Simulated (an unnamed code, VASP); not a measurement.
# Two plane-wave programs on CaS

```
CELL_PARAMETERS angstrom
4.02061 0.00000 0.00000
2.01030 3.48195 0.00000
2.01030 1.16065 3.28281
ATOMIC_POSITIONS crystal
Ca 0.00000 0.00000 0.00000
S 0.50000 0.50000 0.50000
```

Alike in both runs: task single point; functional RPBE; k mesh 8 × 8 × 8; occupations gaussian, width 0.02 eV; no spin polarisation.

|  | VASP | unnamed code |
| --- | --- | --- |
| version | VASP 6.6.1 | unnamed code |
| potentials or method | VASP PAW PBE potentials, release 64 (Ca_sv, S) | unnamed-code PAW |
| plane-wave cutoff (eV) | 500 | 420 |
| valence electrons in the cell | 16 | 16 |

|  | VASP | unnamed code | unnamed code less VASP |
| --- | --- | --- | --- |
| gap on the k mesh at the Fermi level (eV) | 2.47 | 2.48 | +0.008 |
| least direct gap on the mesh (eV) | 3.27 | 3.28 | +0.008 |
| pressure (GPa) | 3.2 | 3.0 | -0.14 |

VASP's potentials were made for PBE, not for RPBE.

Run times:

|  | VASP | unnamed code |
| --- | --- | --- |
| wall time | not given | 1.5 s |
| run on | 1 core | 1 thread |
| processor | Intel Xeon 8259CL | Intel Xeon at 2.3 GHz |
| launch command | `mpirun -np 1 vasp_std > vasp.out` | `dft run input.yaml --threads 1 --pin off --max-ram 3584MiB --backend cpu --events-out ev --progress --plain --runs-dir out` |

Each run was timed once on a host shared with other jobs, which can slow it. A run may also have computed things that aren't shown. The unnamed code was a development build.
